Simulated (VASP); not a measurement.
# HfN (Fm-3m) in VASP: relaxation of cell and atoms with PBE

Aim: the relaxation of cell and atoms of HfN with PBE.

Everything below comes from runs of VASP 6.6.1. Logs are shortened: lines on timing, memory, paths and dates and some standing lists are left out, and cuts for length are marked.

## (1) The cell of the first run

The structure is cubic, space group Fm-3m (No. 225). Conventional cell: a = 4.550 Å, b = 4.550 Å, c = 4.550 Å, α = 90.00°, β = 90.00°, γ = 90.00°. Hf (site symmetry m-3m) has 6 N at 2.27 Å within 3.0 Å. Within 3.0 Å of N (site symmetry m-3m) lie 6 Hf at 2.27 Å.

## (2) Relaxation of cell and atoms, PBE

The input, INCAR:

```
SYSTEM = HfN
ALGO = Normal
EDIFF = 1E-7
EDIFFG = -0.002
ENCUT = 600
GGA = PE
GGA_COMPAT = .False.
IBRION = 2
ISIF = 3
ISMEAR = 0
LASPH = .True.
LCHARG = .False.
LREAL = .False.
LWAVE = .False.
NELM = 120
NELMIN = 4
NSW = 100
PREC = Accurate
SIGMA = 0.1
```

The input, KPOINTS:

```
k-points
0
Gamma
  16 16 16
  0 0 0
```

The input, POSCAR:

```
HfN
1.0
    0.0000000000      2.2749329837      2.2749329837
    2.2749329837      0.0000000000      2.2749329837
    2.2749329837      2.2749329837      0.0000000000
Hf N
1 1
Direct
    0.0000000000      0.0000000000      0.0000000000
    0.5000000000      0.5000000000      0.5000000000
```

Potentials or basis: VASP PAW PBE potentials, release 64 (Hf_pv, N).

Run with:

```console
> cat potpaw_PBE.64/Hf_pv/POTCAR potpaw_PBE.64/N/POTCAR > POTCAR
> mpirun -np 1 vasp_std > vasp.out
```

OUTCAR:

```text
SYSTEM = HfN
   EDIFF = 1E-7
   EDIFFG = -0.002
   ENCUT = 600
   GGA = PE
   IBRION = 2
   ISIF = 3
   ISMEAR = 0
   LASPH = .True.
   LREAL = .False.
   NELM = 120
   NELMIN = 4
   NSW = 100
   PREC = Accurate

 ion  position               nearest neighbor table
   1  0.000  0.000  0.000-   2 2.27   2 2.27   2 2.27   2 2.27   2 2.27   2 2.27
   2  0.500  0.500  0.500-   1 2.27   1 2.27   1 2.27   1 2.27   1 2.27   1 2.27

  LATTYP: Found a face centered cubic cell.
 ALAT       =     4.5498659674

  Lattice vectors:

 A1 = (   0.0000000000,   2.2749329837,   2.2749329837)
 A2 = (   2.2749329837,   0.0000000000,   2.2749329837)
 A3 = (   2.2749329837,   2.2749329837,   0.0000000000)

Analysis of symmetry for initial positions (statically):
=====================================================================
 Subroutine PRICEL returns:
 Original cell was already a primitive cell.

 Routine SETGRP: Setting up the symmetry group for a
 face centered cubic supercell.

 Subroutine GETGRP returns: Found 48 space group operations
 (whereof 48 operations were pure point group operations)
 out of a pool of 48 trial point group operations.

The static configuration has the point symmetry O_h .

Analysis of symmetry for dynamics (positions and initial velocities):
=====================================================================
 Subroutine PRICEL returns:
 Original cell was already a primitive cell.

 Routine SETGRP: Setting up the symmetry group for a
 face centered cubic supercell.

 Subroutine GETGRP returns: Found 48 space group operations
 (whereof 48 operations were pure point group operations)
 out of a pool of 48 trial point group operations.

The dynamic configuration has the point symmetry O_h .

 Subroutine INISYM returns: Found 48 space group operations
 (whereof 48 operations are pure point group operations),
 and found     1 'primitive' translations

----------------------------------------------------------------------------------------

                                     Primitive cell

  volume of cell :      23.5470

  direct lattice vectors                    reciprocal lattice vectors
     0.000000000  2.274932984  2.274932984    -0.219786694  0.219786694  0.219786694
     2.274932984  0.000000000  2.274932984     0.219786694 -0.219786694  0.219786694
     2.274932984  2.274932984  0.000000000     0.219786694  0.219786694 -0.219786694

  length of vectors
     3.217241079  3.217241079  3.217241079     0.380681721  0.380681721  0.380681721

  position of ions in fractional coordinates (direct lattice)
     0.000000000  0.000000000  0.000000000
     0.500000000  0.500000000  0.500000000

  ion indices of the primitive-cell ions
   primitive index   ion index
                 1           1
                 2           2

----------------------------------------------------------------------------------------

 KPOINTS: k-points

Automatic generation of k-mesh.
 Grid dimensions read from file:
 generate k-points for:   16   16   16

 Generating k-lattice:

  Cartesian coordinates                     Fractional coordinates (reciprocal lattice)
    -0.013736668  0.013736668  0.013736668     0.062500000  0.000000000  0.000000000
     0.013736668 -0.013736668  0.013736668     0.000000000  0.062500000  0.000000000
     0.013736668  0.013736668 -0.013736668     0.000000000  0.000000000  0.062500000

  Length of vectors
     0.023792608  0.023792608  0.023792608

  Shift w.r.t. Gamma in fractional coordinates (k-lattice)
     0.000000000  0.000000000  0.000000000

 Subroutine IBZKPT returns following result:
 ===========================================

 Found    145 irreducible k-points:

 Following reciprocal coordinates:
            Coordinates               Weight
  0.000000  0.000000  0.000000      1.000000
  0.062500  0.000000  0.000000      8.000000
  0.125000  0.000000  0.000000      8.000000
  0.187500  0.000000  0.000000      8.000000
  0.250000  0.000000  0.000000      8.000000
  0.312500  0.000000  0.000000      8.000000
[... 16 lines left out ...]
 -0.125000  0.062500  0.000000     24.000000
 -0.062500  0.062500  0.000000     12.000000
 [... further k-points ...]
   k-points           NKPTS =    145   k-points in BZ     NKDIM =    145   number of bands    NBANDS=     11
   number of dos      NEDOS =    301   number of ions     NIONS =      2
   total plane-waves  NPLWV =  21952
   dimension x,y,z NGX =    28 NGY =   28 NGZ =   28
   dimension x,y,z NGXF=    56 NGYF=   56 NGZF=   56
   ions per type =               1   1
   NGX,Y,Z   is equivalent  to a cutoff of  14.47, 14.47, 14.47 a.u.
   NGXF,Y,Z  is equivalent  to a cutoff of  28.94, 28.94, 28.94 a.u.
 SYSTEM =  HfN
   PREC   = accura    normal or accurate (medium, high low for compatibility)
   ISTART =      0    job   : 0-new  1-cont  2-samecut
   ICHARG =      2    charge: 1-file 2-atom 10-const
   ISPIN  =      1    spin polarized calculation?
   LNONCOLLINEAR =      F non collinear calculations
   LSORBIT =      F    spin-orbit coupling
   LASPH  =      T    aspherical Exc in radial PAW
   ENCUT  =  600.0 eV  44.10 Ry    6.64 a.u.   6.43  6.43  6.43*2*pi/ulx,y,z
   NELM   =    120;   NELMIN=  4; NELMDL= -5     # of ELM steps
   EDIFF  = 0.1E-06   stopping-criterion for ELM
   LREAL  =      F    real-space projection
   EDIFFG = -.2E-02   stopping-criterion for IOM
   NSW    =    100    number of steps for IOM
   IBRION =      2    ionic relax: 0-MD 1-quasi-New 2-CG
   NFREE  =      1    steps in history (QN), initial steepest desc. (CG)
   ISIF   =      3    stress and relaxation
   ISYM   =      2    0-nonsym 1-usesym 2-fastsym
   POTIM  = 0.5000    time-step for ionic-motion
   TEBEG  =    0.0;   TEEND  =   0.0 temperature during run
   PSTRESS=    0.0 pullay stress
   NELECT =      15.0000    total number of electrons
   NUPDOWN=      -1.0000    fix difference up-down
   EMIN   =  10.00;   EMAX   =-10.00  energy-range for DOS
   EFERMI =   0.00;   METHOD = LEGACY
   ISMEAR =     0;   SIGMA  =   0.10  broadening in eV -4-tet -1-fermi 0-gaus
   EFERMI_NEDOS =   21; number of points for ismear=-14 and -15
   IALGO  =     38    algorithm
   IMIX   =      4    mixing-type and parameters
     AMIX     =   0.40;   BMIX     =  1.00
     AMIX_MAG =   1.60;   BMIX_MAG =  1.00
  volume/ion in A,a.u.               =      11.77        79.45
  Fermi-wavevector in a.u.,A,eV,Ry     =   1.408618  2.661903 26.996753  1.984205
  Thomas-Fermi vector in A             =   2.530758
   LORBIT       =      0    0 simple, 1 ext, 2 COOP (PROOUT), +10 PAW based schemes
   GGA     = PE    functional components
   LHFCALC =     F    Hartree Fock is set to
   AEXX    =    0.0000 exact exchange contribution
   IVDW    =     0    specifies the selected vdW correction
   LEPSILON=     F    determine dielectric tensor
   LRPA    =     F    only Hartree local field effects (RPA)
 conjugate gradient relaxation of ions
 non-spin polarized calculation
 Gauss-broadening in eV      SIGMA  =   0.10
  energy-cutoff  :      600.00
  volume of cell :       23.55
 maximum number of plane-waves:       817
 NGX is ok and might be reduce to    28

--------------------------------------- Ionic step        1  -------------------------------------------

 number of electron      15.0000000 magnetization

 Free energy of the ion-electron system (eV)
  ---------------------------------------------------
  ext. energy  EPLUGINS =         0.00000000
  ---------------------------------------------------
  free energy    TOTEN  =       -21.76023043 eV

  energy without entropy =      -21.75726667  energy(sigma->0) =      -21.75874855

------------------------ aborting loop because EDIFF is reached ----------------------------------------

  FORCE on cell =-STRESS in cart. coord.  units (eV):
  Direction    XX          YY          ZZ          XY          YZ          ZX
  --------------------------------------------------------------------------------------
  -------------------------------------------------------------------------------------
  Total       -0.4111811     -0.4111811     -0.4111811     -0.0000000     -0.0000000      0.0000000
  in kB      -27.9774363    -27.9774363    -27.9774363     -0.0000000     -0.0000000      0.0000000
  external PRESSURE =     -27.9774363 kB  Pullay stress =       0.0000000 kB
[... 57 lines left out ...]
  energy  without entropy=      -21.7520883604  energy(sigma->0) =      -21.75354823

--------------------------------------- Ionic step        3  -------------------------------------------

 number of electron      15.0000001 magnetization

 Free energy of the ion-electron system (eV)
  ---------------------------------------------------
  ext. energy  EPLUGINS =         0.00000000
  ---------------------------------------------------
  free energy    TOTEN  =       -21.76243084 eV

  energy without entropy =      -21.75948361  energy(sigma->0) =      -21.76095723

 E-fermi :   8.2924     XC(G=0): -12.6774

 val. band max:        8.2919729968   @ k =  -0.1250   0.0625   0.0000
 cond. band min:       8.2961964812   @ k =   0.3750   0.1250   0.0000
 fundamental gap:      0.0042234844
 Fermi energy:         8.2923856486

 k-point     1 :       0.0000    0.0000    0.0000
  band No.  band energies     occupation
      1     -22.9031      2.00000
      2     -22.9031      2.00000
      3     -22.9031      2.00000
      4      -9.1568      2.00000
      5       5.2763      2.00000
      6       5.2763      2.00000
      7       5.2763      2.00000
      8       7.9506      2.00000
      9       7.9506      2.00000
     10       7.9506      2.00000
     11       9.9882      0.00000
[... 309 lines left out ...]
 k-point    24 :      -0.0625    0.0625    0.0000
  band No.  band energies     occupation
      1     -22.9951      2.00000
      2     -22.9263      2.00000
      3     -22.9050      2.00000
      4      -8.9271      2.00000
      5       4.2646      2.00000
      6       4.6241      2.00000
      7       4.9317      2.00000
      8       8.1106      1.98985
      9       8.1227      1.98361
     10       8.5536      0.00022
     11      10.2869      0.00000

 [... further k-points ...]

------------------------ aborting loop because EDIFF is reached ----------------------------------------

  FORCE on cell =-STRESS in cart. coord.  units (eV):
  Direction    XX          YY          ZZ          XY          YZ          ZX
  --------------------------------------------------------------------------------------
  -------------------------------------------------------------------------------------
  Total       -0.0009716     -0.0009716     -0.0009716     -0.0000000     -0.0000000     -0.0000000
  in kB       -0.0668143     -0.0668143     -0.0668143     -0.0000000     -0.0000000     -0.0000000
  external PRESSURE =      -0.0668143 kB  Pullay stress =       0.0000000 kB
[... 17 lines left out ...]
  FREE ENERGIE OF THE ION-ELECTRON SYSTEM (eV)
  ---------------------------------------------------
  free  energy   TOTEN  =       -21.7624308439 eV

  energy  without entropy=      -21.7594836120  energy(sigma->0) =      -21.76095723

 reached required accuracy - stopping structural energy minimisation
```

It took 3.1 min on 1 thread of Intel Xeon 8481C, shared host; peak memory 0.21 GiB.

What came out:

```
Free energy                           : -21.7624 eV
Relaxed volume                        : 11.65 Å³/atom
Relaxed cell                          : a = 3.206 Å, b = 3.206 Å, c = 3.206 Å, α = 60.00°, β = 60.00°, γ = 60.00°
Space group after relaxing (to 0.1 Å) : Fm-3m (No. 225)
Energy gained by relaxing             : 1.1 meV/atom
Ionic steps                           : 3
Pressure after relaxing               : 0.0 GPa
Band gap on the k mesh                : zero (an odd number of electrons rules out a gap without spin polarisation)
```

Step by step:
```tsv
step	energy change (eV)	largest force (eV/Å)	pressure (GPa)	volume (Å³)
1	0.0000	0.0000	-2.80	23.55
2	0.0052	0.0000	5.45	22.85
3	-0.0022	0.0000	-0.01	23.30
```

Final structure:
```
Hf N
1.0
     0.00000    2.26693    2.26693
     2.26693    0.00000    2.26693
     2.26693    2.26693    0.00000
Hf N
1 1
Cartesian
  0.0000 0.0000 0.0000
  2.2669 2.2669 2.2669
```

Caveat: spin-orbit coupling is left out, which moves the levels of the heavy elements; an odd number of electrons without spin polarisation forces a metal; a magnetic or distorted state may lie lower.
